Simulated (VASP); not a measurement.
A run of VASP 6.6.1:

INCAR

```
PREC = Accurate
ENCUT = 500
EDIFF = 1E-6
ISMEAR = 0
SIGMA = 0.02
LREAL = False
LASPH = True
NELM = 120
ALGO = Normal
ISIF = 2
LWAVE = False
LCHARG = True
GGA = PS
IVDW = 12
LELF = True
LVHAR = True
NBANDS = 14
GGA_COMPAT = False
```

Contents of KPOINTS:

```
regular mesh
0
Gamma
  8 8 8
```

POSCAR

```
NaCl
1.0
    0.0000000000      2.4106486504      2.4106486504
    2.4106486504      0.0000000000      2.4106486504
    2.4106486504      2.4106486504      0.0000000000
Na Cl
1 1
Direct
    0.0000000000      0.0000000000      0.0000000000
    0.5000000000      0.5000000000      0.5000000000
```

Potentials or basis: VASP PAW PBE potentials, release 64 (Na_pv, Cl).

Run with:

```sh
$ cat potpaw_PBE.64/Na_pv/POTCAR potpaw_PBE.64/Cl/POTCAR > POTCAR
$ mpirun -np 1 vasp_std > vasp.out
```

Hardware: 1 thread of Intel Xeon 8481C, with other jobs on the host.

How long does it take, and how much memory?

Run time: 7.1 s on 1 thread of Intel Xeon 8481C (shared host), peak memory 0.16 GiB. Counts: scf iterations 11, k points 29.
